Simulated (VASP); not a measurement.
Rh:

```xyz
1
Lattice="0.0000 1.8979 1.8979 1.8979 0.0000 1.8979 1.8979 1.8979 0.0000" Properties=species:S:1:pos:R:3 pbc="T T T"
Rh    0.0000    0.0000    0.0000
```

```yaml
Program: VASP 6.6.1
Task: relaxation of cell and atoms
Functional: LDA
Potentials_or_basis: VASP PAW LDA potentials, release 64 (Rh_pv)
Cutoff: 500 eV
k_mesh: 16 × 16 × 16
Occupations: fermi-dirac, width 0.1 eV
Spin: no spin polarisation
```

At the start: pressure -8.4 GPa; volume 13.67 Å³/atom.

Question: How do energy, volume and symmetry change on relaxing?

Answer: Over 7 steps the energy falls by 10.6 meV/atom and the volume is 13.28 Å³/atom (-2.9 %); space group Fm-3m (No. 225, to 0.1 Å) before and after.

Step by step:
| step | energy change (eV) | largest force (eV/Å) | pressure (GPa) | volume (Å³) |
| --- | --- | --- | --- | --- |
| 1 | 0.0000 | 0.0000 | -8.44 | 13.67 |
| 2 | 0.0728 | 0.0000 | 29.35 | 12.30 |
| 3 | -0.0106 | 0.0000 | -0.25 | 13.29 |
| 4 | -0.0106 | 0.0000 | -0.05 | 13.28 |
| 5 | -0.0106 | 0.0000 | 0.14 | 13.27 |
| 6 | -0.0106 | 0.0000 | -0.30 | 13.29 |
| 7 | -0.0106 | 0.0000 | -0.01 | 13.28 |

Final structure:
```
Rh
1.0
     0.00000    1.87959    1.87959
     1.87959    0.00000    1.87959
     1.87959    1.87959    0.00000
Rh
1
Direct
  0.00000 0.00000 0.00000
```

Timing: the LDA cell relaxation behind this took 61 s of wall time on one MPI rank of Intel Xeon 8481C. Command: `mpirun -np 1 vasp_std > vasp.out`. The host was shared with other jobs, which can slow a run.
